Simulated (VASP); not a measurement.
# Hf (P6/mmm) in VASP: notebook

Hf is run at these levels: r2SCAN; tasks: single point.

Everything below comes from runs of VASP 6.6.1. Logs are shortened: lines on timing, memory, paths and dates and some standing lists are left out, and cuts for length are marked.

### 1 The cell of the first run

Symmetry: P6/mmm, No. 191, hexagonal system. The conventional cell has a = 4.653 Å, b = 4.653 Å, c = 2.910 Å, α = 90.00°, β = 90.00°, γ = 120.00°. Hf (site symmetry -6m2) has 11 Hf at 2.69 to 3.06 Å within 3.5 Å. Hf (site symmetry 6/mmm) has 14 Hf at 2.91 to 3.06 Å within 3.8 Å.

This isn't the form of Hf at room conditions, which is hcp.

### 2 Single point, r2SCAN

The input, POSCAR:

```
Hf
1.0
    4.6529771243      0.0000000000      0.0000000000
   -2.3264885622      4.0295963929      0.0000000000
    0.0000000000      0.0000000000      2.9102826890
Hf
3
Direct
    0.6666666667      0.3333333333      0.5000000000
    0.3333333333      0.6666666667      0.5000000000
    0.0000000000      0.0000000000      0.0000000000
```

The input, INCAR.step1:

```
  PREC = Accurate
  ENCUT = 550
  ISMEAR = 0
  SIGMA = 0.1
  LREAL = False
  LASPH = True
  NELM = 120
  NBANDS = 22
  GGA = PE
  ALGO = Normal
  EDIFF = 1E-5
  LWAVE = True
  LCHARG = False
  GGA_COMPAT = False
```

The input, INCAR.step2:

```
  PREC = Accurate
  ENCUT = 550
  EDIFF = 1E-6
  ISMEAR = 0
  SIGMA = 0.1
  LREAL = False
  LASPH = True
  NELM = 120
  ALGO = Normal
  ISIF = 2
  LWAVE = False
  LCHARG = False
  METAGGA = R2SCAN
  LMIXTAU = True
  NBANDS = 22
  ISTART = 1
  GGA_COMPAT = False
```

The input, KPOINTS:

```
regular mesh
0
Gamma
  12 12 14
```

Potentials or basis: VASP PAW PBE potentials, release 64 (Hf_pv).

On the command line:

```
> cat potpaw_PBE.64/Hf_pv/POTCAR > POTCAR
> cp INCAR.step1 INCAR
> mpirun -np 1 vasp_std > vasp.out
> cp INCAR.step2 INCAR
> mpirun -np 1 vasp_std > vasp.out
```

OUTCAR:

```text
PREC = Accurate
   ENCUT = 550
   EDIFF = 1E-6
   ISMEAR = 0
   LREAL = False
   LASPH = True
   NELM = 120
   ISIF = 2
   METAGGA = R2SCAN
   ISTART = 1

 ion  position               nearest neighbor table
   1  0.667  0.333  0.500-   2 2.69   2 2.69   2 2.69   3 3.06   3 3.06   3 3.06   3 3.06   3 3.06
                             3 3.06
   2  0.333  0.667  0.500-   1 2.69   1 2.69   1 2.69   3 3.06   3 3.06   3 3.06   3 3.06   3 3.06
                             3 3.06
   3  0.000  0.000  0.000-   1 3.06   2 3.06   1 3.06   2 3.06   1 3.06   1 3.06   2 3.06   2 3.06
                             1 3.06   1 3.06   2 3.06   2 3.06

  LATTYP: Found a hexagonal cell.
 ALAT       =     4.6529771243
 C/A-ratio  =     0.6254667950

  Lattice vectors:

 A1 = (   4.6529771243,   0.0000000000,   0.0000000000)
 A2 = (  -2.3264885622,   4.0295963929,   0.0000000000)
 A3 = (   0.0000000000,   0.0000000000,   2.9102826890)

Analysis of symmetry for initial positions (statically):
=====================================================================
 Subroutine PRICEL returns:
 Original cell was already a primitive cell.

 Routine SETGRP: Setting up the symmetry group for a
 hexagonal supercell.

 Subroutine GETGRP returns: Found 24 space group operations
 (whereof 24 operations were pure point group operations)
 out of a pool of 24 trial point group operations.

The static configuration has the point symmetry D_6h.

Analysis of symmetry for dynamics (positions and initial velocities):
=====================================================================
 Subroutine PRICEL returns:
 Original cell was already a primitive cell.

 Routine SETGRP: Setting up the symmetry group for a
 hexagonal supercell.

 Subroutine GETGRP returns: Found 24 space group operations
 (whereof 24 operations were pure point group operations)
 out of a pool of 24 trial point group operations.

The dynamic configuration has the point symmetry D_6h.

 Subroutine INISYM returns: Found 24 space group operations
 (whereof 24 operations are pure point group operations),
 and found     1 'primitive' translations

----------------------------------------------------------------------------------------

                                     Primitive cell

  volume of cell :      54.5667

  direct lattice vectors                    reciprocal lattice vectors
     4.652977124  0.000000000  0.000000000     0.214916165  0.124081906  0.000000000
    -2.326488562  4.029596393  0.000000000     0.000000000  0.248163812  0.000000000
     0.000000000  0.000000000  2.910282689     0.000000000  0.000000000  0.343609232

  length of vectors
     4.652977124  4.652977124  2.910282689     0.248163812  0.248163812  0.343609232

  position of ions in fractional coordinates (direct lattice)
     0.666666667  0.333333333  0.500000000
     0.333333333  0.666666667  0.500000000
     0.000000000  0.000000000  0.000000000

  ion indices of the primitive-cell ions
   primitive index   ion index
                 1           1
                 2           2
                 3           3

----------------------------------------------------------------------------------------

 KPOINTS: regular mesh

Automatic generation of k-mesh.
 Grid dimensions read from file:
 generate k-points for:   12   12   14

 Generating k-lattice:

  Cartesian coordinates                     Fractional coordinates (reciprocal lattice)
     0.017909680  0.010340159  0.000000000     0.083333333  0.000000000  0.000000000
     0.000000000  0.020680318  0.000000000     0.000000000  0.083333333  0.000000000
     0.000000000  0.000000000  0.024543517     0.000000000  0.000000000  0.071428571

  Length of vectors
     0.020680318  0.020680318  0.024543517

  Shift w.r.t. Gamma in fractional coordinates (k-lattice)
     0.000000000  0.000000000  0.000000000

 Subroutine IBZKPT returns following result:
 ===========================================

 Found    152 irreducible k-points:

 Following reciprocal coordinates:
            Coordinates               Weight
  0.000000  0.000000  0.000000      1.000000
  0.083333  0.000000  0.000000      6.000000
  0.166667  0.000000  0.000000      6.000000
  0.250000  0.000000  0.000000      6.000000
  0.333333  0.000000  0.000000      6.000000
  0.416667 -0.000000  0.000000      6.000000
[... 16 lines left out ...]
  0.250000  0.000000  0.071429     12.000000
  0.333333  0.000000  0.071429     12.000000
 [... further k-points ...]
   k-points           NKPTS =    152   k-points in BZ     NKDIM =    152   number of bands    NBANDS=     22
   number of dos      NEDOS =    301   number of ions     NIONS =      3
   total plane-waves  NPLWV =  31104
   dimension x,y,z NGX =    36 NGY =   36 NGZ =   24
   dimension x,y,z NGXF=    72 NGYF=   72 NGZF=   48
   ions per type =               3
   NGX,Y,Z   is equivalent  to a cutoff of  12.86, 12.86, 13.71 a.u.
   NGXF,Y,Z  is equivalent  to a cutoff of  25.72, 25.72, 27.42 a.u.
 SYSTEM =  unknown system
   PREC   = accura    normal or accurate (medium, high low for compatibility)
   ISTART =      1    job   : 0-new  1-cont  2-samecut
   ICHARG =      0    charge: 1-file 2-atom 10-const
   ISPIN  =      1    spin polarized calculation?
   LNONCOLLINEAR =      F non collinear calculations
   LSORBIT =      F    spin-orbit coupling
   LASPH  =      T    aspherical Exc in radial PAW
   ENCUT  =  550.0 eV  40.42 Ry    6.36 a.u.   8.90  8.90  5.57*2*pi/ulx,y,z
   NELM   =    120;   NELMIN=  2; NELMDL=  0     # of ELM steps
   EDIFF  = 0.1E-05   stopping-criterion for ELM
   LREAL  =      F    real-space projection
   EDIFFG = 0.1E-04   stopping-criterion for IOM
   NSW    =      0    number of steps for IOM
   IBRION =     -1    ionic relax: 0-MD 1-quasi-New 2-CG
   NFREE  =      0    steps in history (QN), initial steepest desc. (CG)
   ISIF   =      2    stress and relaxation
   ISYM   =      2    0-nonsym 1-usesym 2-fastsym
   POTIM  = 0.5000    time-step for ionic-motion
   TEBEG  =    0.0;   TEEND  =   0.0 temperature during run
   PSTRESS=    0.0 pullay stress
   NELECT =      30.0000    total number of electrons
   NUPDOWN=      -1.0000    fix difference up-down
   EMIN   =  10.00;   EMAX   =-10.00  energy-range for DOS
   EFERMI =   0.00;   METHOD = LEGACY
   ISMEAR =     0;   SIGMA  =   0.10  broadening in eV -4-tet -1-fermi 0-gaus
   EFERMI_NEDOS =   21; number of points for ismear=-14 and -15
   IALGO  =     38    algorithm
   IMIX   =      4    mixing-type and parameters
     AMIX     =   0.40;   BMIX     =  1.00
     AMIX_MAG =   1.60;   BMIX_MAG =  1.00
  volume/ion in A,a.u.               =      18.19       122.74
  Fermi-wavevector in a.u.,A,eV,Ry     =   1.341136  2.534379 24.472048  1.798645
  Thomas-Fermi vector in A             =   2.469393
   LORBIT       =      0    0 simple, 1 ext, 2 COOP (PROOUT), +10 PAW based schemes
   METAGGA = R2SCAN    functional components
   LHFCALC =     F    Hartree Fock is set to
   AEXX    =    0.0000 exact exchange contribution
   IVDW    =     0    specifies the selected vdW correction
   LEPSILON=     F    determine dielectric tensor
   LRPA    =     F    only Hartree local field effects (RPA)
 non-spin polarized calculation
 Gauss-broadening in eV      SIGMA  =   0.10
  energy-cutoff  :      550.00
  volume of cell :       54.57
 maximum number of plane-waves:      1619
 NGX is ok and might be reduce to    36

 number of electron      30.0000001 magnetization

 Free energy of the ion-electron system (eV)
  ---------------------------------------------------
  ext. energy  EPLUGINS =         0.00000000
  ---------------------------------------------------
  free energy    TOTEN  =      -134.44881410 eV

  energy without entropy =     -134.43952742  energy(sigma->0) =     -134.44417076

 E-fermi :   6.1853     XC(G=0): -13.2509

 val. band max:        6.1809693256   @ k =   0.4167   0.1667   0.2143
 cond. band min:       6.1861421267   @ k =   0.4167   0.0833   0.1429
 fundamental gap:      0.0051728011
 Fermi energy:         6.1852630149

 k-point     1 :       0.0000    0.0000    0.0000
  band No.  band energies     occupation
      1     -25.6001      2.00000
      2     -25.6001      2.00000
      3     -25.3686      2.00000
      4     -25.3686      2.00000
      5     -24.7308      2.00000
      6     -24.3394      2.00000
[... 14 lines left out ...]
     21       9.6274      0.00000
     22       9.6298      0.00000

 k-point     2 :       0.0833    0.0000    0.0000
  band No.  band energies     occupation
      1     -25.6651      2.00000
      2     -25.6436      2.00000
      3     -25.2977      2.00000
      4     -25.2879      2.00000
      5     -24.7230      2.00000
      6     -24.3431      2.00000
[... 14 lines left out ...]
     21       9.1684      0.00000
     22      10.1841      0.00000

 k-point     3 :       0.1667    0.0000    0.0000
  band No.  band energies     occupation
      1     -25.7732      2.00000
      2     -25.6893      2.00000
      3     -25.1726      2.00000
      4     -25.1388      2.00000
      5     -24.7005      2.00000
      6     -24.3538      2.00000
[... 14 lines left out ...]
     21       9.2391      0.00000
     22      10.7967      0.00000

 k-point     4 :       0.2500    0.0000    0.0000
  band No.  band energies     occupation
      1     -25.8719      2.00000
      2     -25.6835      2.00000
      3     -25.0485      2.00000
      4     -25.0042      2.00000
      5     -24.6659      2.00000
      6     -24.4839      2.00000
[... 14 lines left out ...]
     21       9.7355      0.00000
     22      11.4365      0.00000

 k-point     5 :       0.3333    0.0000    0.0000
  band No.  band energies     occupation
      1     -25.9482      2.00000
      2     -25.6158      2.00000
      3     -24.9779      2.00000
      4     -24.9436      2.00000
      5     -24.6238      2.00000
      6     -24.5889      2.00000
[... 417 lines left out ...]
 k-point    22 :       0.1667    0.0000    0.0714
  band No.  band energies     occupation
      1     -25.7603      2.00000
      2     -25.6778      2.00000
      3     -25.1665      2.00000
      4     -25.1366      2.00000
      5     -24.7454      2.00000
      6     -24.4350      2.00000
[... 14 lines left out ...]
     21       9.2267      0.00000
     22      10.9120      0.00000

 k-point    23 :       0.2500    0.0000    0.0714
  band No.  band energies     occupation
      1     -25.8572      2.00000
      2     -25.6727      2.00000
      3     -25.0462      2.00000
      4     -25.0098      2.00000
      5     -24.7129      2.00000
      6     -24.5131      2.00000
[... 14 lines left out ...]
     21       9.6534      0.00000
     22      11.5585      0.00000

 k-point    24 :       0.3333    0.0000    0.0714
  band No.  band energies     occupation
      1     -25.9322      2.00000
      2     -25.6079      2.00000
      3     -24.9907      2.00000
      4     -24.9451      2.00000
      5     -24.6849      2.00000
      6     -24.5731      2.00000
[... 14 lines left out ...]
     21      10.3022      0.00000
     22      11.3160      0.00000

 [... further k-points ...]
[... 5 lines left out ...]
  --------------------------------------------------------------------------------------
  -------------------------------------------------------------------------------------
  Total       10.0410848     10.0410848     10.0888745     -0.0000000     -0.0000000      0.0000000
  in kB      294.8245035    294.8245035    296.2276958     -0.0000000     -0.0000000      0.0000000
  external PRESSURE =     295.2922343 kB  Pullay stress =       0.0000000 kB

 VOLUME and BASIS-vectors are now :
 -----------------------------------------------------------------------------
  energy-cutoff  :      550.00
  volume of cell :       54.57
      direct lattice vectors                 reciprocal lattice vectors
     4.652977124  0.000000000  0.000000000     0.214916165  0.124081906  0.000000000
    -2.326488562  4.029596393  0.000000000     0.000000000  0.248163812  0.000000000
     0.000000000  0.000000000  2.910282689     0.000000000  0.000000000  0.343609232

 POSITION                                       TOTAL-FORCE (eV/Angst)
 -----------------------------------------------------------------------------------
      2.32649      1.34320      1.45514         0.000000     -0.000000     -0.000000
     -0.00000      2.68640      1.45514        -0.000000      0.000000      0.000000
      0.00000      0.00000      0.00000         0.000000      0.000000     -0.000000
 -----------------------------------------------------------------------------------
    total drift:                                0.000000      0.000000     -0.000000

  FREE ENERGIE OF THE ION-ELECTRON SYSTEM (eV)
  ---------------------------------------------------
  free  energy   TOTEN  =      -134.4488141048 eV

  energy  without entropy=     -134.4395274205  energy(sigma->0) =     -134.44417076
```

Wall time 13 min (1 thread of Oxide Virtual Turin-like, shared host); peak memory 0.26 GiB.

What came out:

```
Free energy            : -134.4488 eV
Pressure               : 29.5 GPa
Band gap on the k mesh : zero (bands 15 and 16 overlap by 1.12 eV)
```

Stress tensor (GPa, compression positive):
```
29.48  0.00  0.00
 0.00 29.48  0.00
 0.00  0.00 29.62
```

Levels at points of the mesh, in eV from the Fermi level:
| k point | band 12 | band 13 | band 14 | band 15 | band 16 | band 17 | band 18 | band 19 |
| --- | --- | --- | --- | --- | --- | --- | --- | --- |
| (0.00, 0.00, 0.00) | -0.72 | -0.72 | -0.65 | -0.65 | -0.50 | 1.49 | 2.65 | 2.65 |
| (0.50, 0.00, 0.00) | -4.35 | -0.82 | -0.68 | -0.56 | 0.05 | 1.15 | 1.72 | 1.85 |
| (0.00, 0.00, 0.50) | -3.36 | -2.67 | -2.67 | -2.24 | 1.62 | 1.62 | 2.75 | 2.75 |
| (0.50, 0.00, 0.50) | -2.83 | -2.11 | -1.13 | -0.84 | 0.51 | 1.32 | 1.33 | 2.33 |

Caveat: the cell stands under pressure; the PAW data sets were made with another functional, which shifts forces and pressure a little; spin-orbit coupling is left out, which moves the levels of the heavy elements.

### 3 Single point, r2SCAN

This run uses another cell than the first one, of 20.13 Å³/atom.

The input, POSCAR:

```
Hf
1.0
    4.8182148074      0.0000000000      0.0000000000
   -2.4091074037      4.1726964241      0.0000000000
    0.0000000000      0.0000000000      3.0030758703
Hf
3
Direct
    0.6666666667      0.3333333333      0.5000000000
    0.3333333333      0.6666666667      0.5000000000
    0.0000000000      0.0000000000      0.0000000000
```

The input, INCAR.step1:

```
PREC = Accurate
ENCUT = 550
ISMEAR = 0
SIGMA = 0.1
LREAL = F
LASPH = T
NELM = 120
NBANDS = 22
GGA = PE
ALGO = Normal
EDIFF = 1E-5
LWAVE = T
LCHARG = F
GGA_COMPAT = F
```

The input, INCAR.step2:

```
PREC = Accurate
ENCUT = 550
EDIFF = 1E-6
ISMEAR = 0
SIGMA = 0.1
LREAL = F
LASPH = T
NELM = 120
ALGO = Normal
ISIF = 2
LWAVE = F
LCHARG = F
METAGGA = R2SCAN
LMIXTAU = T
NBANDS = 22
ISTART = 1
GGA_COMPAT = F
```

KPOINTS is that of step 2.

Potentials or basis: VASP PAW PBE potentials, release 64 (Hf_pv).

On the command line:

```
> cat potpaw_PBE.64/Hf_pv/POTCAR > POTCAR
> cp INCAR.step1 INCAR
> mpirun -np 1 vasp_std > vasp.out
> cp INCAR.step2 INCAR
> mpirun -np 1 vasp_std > vasp.out
```

Wall time 17 min (1 thread of Oxide Virtual Turin-like, shared host); peak memory 0.27 GiB.

The run converged. Its results:

- Free energy: -135.1709 eV
- Pressure: 11.5 GPa
- Band gap on the k mesh: zero (bands 15 and 16 overlap by 0.90 eV)

Levels at points of the mesh, in eV from the Fermi level:
```
           k point  band 12  band 13  band 14  band 15  band 16  band 17  band 18  band 19
(0.00, 0.00, 0.00)    -0.79    -0.79    -0.71    -0.71    -0.51     1.40     2.50     2.50
(0.50, 0.00, 0.00)    -3.98    -0.62    -0.47    -0.42     0.15     1.07     1.26     1.76
(0.00, 0.00, 0.50)    -3.05    -2.37    -2.32    -2.32     1.53     1.53     2.44     2.44
(0.50, 0.00, 0.50)    -2.45    -1.76    -0.98    -0.89     0.65     0.80     1.27     2.03
```

Caveat: the cell stands under pressure; the PAW data sets were made with another functional, which shifts forces and pressure a little; spin-orbit coupling is left out, which moves the levels of the heavy elements.

### 4 Single point, r2SCAN

This run uses another cell than the first one, of 22.06 Å³/atom.

The input, POSCAR:

```
Hf
1.0
    4.9735269661      0.0000000000      0.0000000000
   -2.4867634831      4.3072006991      0.0000000000
    0.0000000000      0.0000000000      3.0889780152
Hf
3
Direct
    0.6666666667      0.3333333333      0.5000000000
    0.3333333333      0.6666666667      0.5000000000
    0.0000000000      0.0000000000      0.0000000000
```

The input, INCAR.step1:

```
  PREC = Accurate
  ENCUT = 550
  ISMEAR = 0
  SIGMA = 0.1
  LREAL = F
  LASPH = T
  NELM = 120
  NBANDS = 22
  GGA = PE
  ALGO = Normal
  EDIFF = 1E-5
  LWAVE = T
  LCHARG = F
  GGA_COMPAT = F
```

The input, INCAR.step2:

```
  PREC = Accurate
  ENCUT = 550
  EDIFF = 1E-6
  ISMEAR = 0
  SIGMA = 0.1
  LREAL = F
  LASPH = T
  NELM = 120
  ALGO = Normal
  ISIF = 2
  LWAVE = F
  LCHARG = F
  METAGGA = R2SCAN
  LMIXTAU = T
  NBANDS = 22
  ISTART = 1
  GGA_COMPAT = F
```

KPOINTS is that of step 3.

On the command line:

```
> cat potpaw_PBE.64/Hf_pv/POTCAR > POTCAR
> cp INCAR.step1 INCAR
> mpirun -np 1 vasp_std > vasp.out
> cp INCAR.step2 INCAR
> mpirun -np 1 vasp_std > vasp.out
```

It took 20 min on 1 thread of Oxide Virtual Turin-like, shared host; peak memory 0.29 GiB.

The run converged. Its results:

```
Free energy            : -135.3550 eV
Pressure               : -0.6 GPa
Band gap on the k mesh : zero (bands 15 and 16 overlap by 0.91 eV)
```

Levels at points of the mesh, in eV from the Fermi level:
```csv
k point,band 11,band 12,band 13,band 14,band 15,band 16,band 17,band 18,band 19,band 20
"(0.00, 0.00, 0.00)",-2.55,-0.80,-0.80,-0.72,-0.72,-0.52,1.33,2.38,2.38,3.13
"(0.50, 0.00, 0.00)",-4.77,-3.65,-0.45,-0.31,-0.30,0.25,0.85,1.03,1.79,3.23
"(0.00, 0.00, 0.50)",-2.60,-2.60,-2.41,-2.02,-2.02,1.47,1.47,2.20,2.20,5.58
"(0.50, 0.00, 0.50)",-3.07,-2.11,-1.46,-0.89,-0.84,0.45,0.75,1.23,1.80,3.69
```

Caveat: the PAW data sets were made with another functional, which shifts forces and pressure a little; spin-orbit coupling is left out, which moves the levels of the heavy elements.

### 5 Summary

```tsv
cell	gap on the mesh (eV)	pressure (GPa)
a = 4.653, b = 4.653, c = 2.910 Å, angles 90.0, 90.0, 120.0°, 3 atoms	none	29.5
a = 4.818, b = 4.818, c = 3.003 Å, angles 90.0, 90.0, 120.0°, 3 atoms	none	11.5
a = 4.974, b = 4.974, c = 3.089 Å, angles 90.0, 90.0, 120.0°, 3 atoms	none	-0.6
```

Alike in all rows: task single point; level r2SCAN; potentials or basis VASP PAW PBE potentials, release 64 (Hf_pv); no spin polarisation; k mesh 12 × 12 × 14; cutoff (eV) 550; smearing gaussian 0.1 eV.

Caveats: the PAW data sets were made with another functional, which shifts forces and pressure a little; spin-orbit coupling is left out, which moves the levels of the heavy elements; the cell stands under pressure (at least some runs).

Absolute energies hang on the potentials; compare differences alone.

The gap in the log of VASP goes by the Fermi energy; the results here count the filled bands.